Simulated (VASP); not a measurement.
A run of VASP 6.6.1:

The input INCAR:

```
SYSTEM = SiO2
ALGO = Normal ; EDIFF = 1E-6
ENCUT = 520 ; GGA = PE
ISIF = 2 ; ISMEAR = 0
LASPH = .True. ; LCHARG = .False.
LREAL = .False. ; LWAVE = .False.
NBANDS = 34 ; NELM = 80
PREC = Accurate ; SIGMA = 0.02
```

The input KPOINTS:

```
k-points
0
Gamma
  1 1 1
  0 0 0
```

File POSCAR:

```
SiO2
1.0
    4.9414362900      0.0017556296      0.0217624014
   -2.4691977252      4.3969673079     -0.0430083332
    0.0238301798     -0.0406220501      5.6226545931
Si O
3 6
Direct
    0.0157190752      0.4910415530      0.3370872053
    0.5306081036      0.5017423402      0.6810252178
    0.5109991829     -0.0141368192     -0.0003955015
    0.6035022957      0.7895071525      0.8279628815
    0.8008572412      0.5668759062      0.5059419357
    0.7834335528      0.2076855126      0.1690302533
    0.3938299317      0.1880652067      0.8367418213
    0.2088984672      0.4324096912      0.4846871167
    0.2211813280      0.8080763914      0.1666308723
```

Potentials or basis: VASP PAW PBE potentials, release 64 (Si, O).

Command:

```sh
$ cat potpaw_PBE.64/Si/POTCAR potpaw_PBE.64/O/POTCAR > POTCAR
$ mpirun -np 1 vasp_gam > vasp.out
```

Hardware: 1 thread of Intel(R) Xeon(R) 6975P-C (Granite Rapids), on a shared host.

Question: Estimate the wall time of this run.

Answer: Wall time 6 s on 1 thread of Intel(R) Xeon(R) 6975P-C (Granite Rapids), with other jobs on the host, peak memory 0.22 GiB. Counts: scf iterations 15, k points 1.
